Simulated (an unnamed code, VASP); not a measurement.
# One calculation of Si48H20CO, two programs

```xyz
70
Lattice="7.6806 7.6806 0.0000 -7.6806 7.6806 0.0000 0.0000 0.0000 23.4276" Properties=species:S:1:pos:R:3 pbc="T T T"
Si   -4.7970   -0.0007    9.5824
Si    1.0243   -3.8653    9.6011
Si    0.7258   -0.0001   10.0579
Si    1.0260    3.8654    9.6009
Si    3.2569   -3.8167   10.2790
Si    3.1307    0.0026   10.0391
Si    3.2587    3.8142   10.2798
Si    8.3276   -0.0007   10.2863
Si   -3.9440    2.0410    8.8352
Si    0.0933   -1.8784    8.8000
Si    0.0925    1.8791    8.8008
Si    0.1008    5.8726    8.8474
Si    3.7282   -1.9593    8.8550
Si    3.7261    1.9604    8.8487
Si    3.7380    5.6386    8.8371
Si    7.7796    1.8078    8.8489
Si   -1.9350    1.9288    7.5838
Si    1.9556   -1.8951    7.3210
Si    1.9525    1.8965    7.3184
Si    1.9160    5.7553    7.3165
Si    5.7508   -1.9197    7.6173
Si    5.7504    1.9204    7.6158
Si    5.7460    5.7522    7.5838
Si    9.5945    1.9261    7.3168
Si   -1.9453    0.0001    6.1963
Si    1.9393   -3.8231    6.0207
Si    1.9065    0.0001    5.9877
Si    1.9389    3.8246    6.0192
Si    5.7846   -3.8299    6.1956
Si    5.7383    0.0000    6.2106
Si    5.7851    3.8306    6.1950
Si    9.5725    0.0004    6.0080
Si   -3.8262    0.0002    4.7448
Si   -0.0146   -3.8386    4.7458
Si   -0.0590   -0.0002    4.7441
Si   -0.0154    3.8393    4.7456
Si    3.8920   -3.8369    4.7505
Si    3.8693    0.0001    4.7388
Si    3.8922    3.8368    4.7502
Si    7.6168   -0.0002    4.7484
Si   -3.8403    1.9201    3.4089
Si    0.0000   -1.9201    3.4089
Si    0.0000    1.9201    3.4089
Si    0.0000    5.7604    3.4089
Si    3.8403   -1.9201    3.4089
Si    3.8403    1.9201    3.4089
Si    3.8403    5.7604    3.4089
Si    7.6806    1.9201    3.4089
H    -2.6632    1.9201    2.5000
H    -5.0174    1.9201    2.5000
H     1.1771   -1.9201    2.5000
H    -1.1771   -1.9201    2.5000
H     1.1771    1.9201    2.5000
H    -1.1771    1.9201    2.5000
H     1.1771    5.7604    2.5000
H    -1.1771    5.7604    2.5000
H     5.0174   -1.9201    2.5000
H     2.6632   -1.9201    2.5000
H     5.0174    1.9201    2.5000
H     2.6632    1.9201    2.5000
H     5.0174    5.7604    2.5000
H     2.6632    5.7604    2.5000
H     8.8577    1.9201    2.5000
H     6.5035    1.9201    2.5000
H     0.1531   -0.0002   11.4443
H     5.4680    0.9526   11.5274
H     5.5138   -0.8353   11.5814
H     5.0883    0.0930   13.0498
O     3.5949    0.0131   11.6446
C     4.9864    0.0577   11.9586
```

Alike in both runs: task single point; functional PBE; dispersion D3(BJ); k mesh 1 × 1 × 1; occupations gaussian, width 0.4 eV; no spin polarisation.

```csv
,VASP,unnamed code
version,VASP 6.6.1,unnamed code
potentials or method,"VASP PAW PBE potentials, release 64 (Si, H, O, C)","scalar-relativistic, plane waves, PAW"
plane-wave cutoff (eV),520,420
valence electrons in the cell,222,222
```

VASP gave:

- rms of the force components (eV/Å): 0.103

Q: Which values does the unnamed code return?

A: rms of the force components (eV/Å): 0.101.

Run times:

|  | VASP | unnamed code |
| --- | --- | --- |
| wall time | not given | 2 s |
| run on | 1 core | 4 threads |
| processor | virtual AMD Turin | AMD EPYC 7R13 (Zen 3) |
| GPUs | none | 1 NVIDIA H100 GPU |
| launch command | `mpirun -np 1 vasp_gam > vasp.out` | not recorded |

Each time is that of a single run on a host shared with other jobs, which can slow it. A run may also have computed things that aren't shown. The unnamed code was a development build. These times show the scale of the cost.
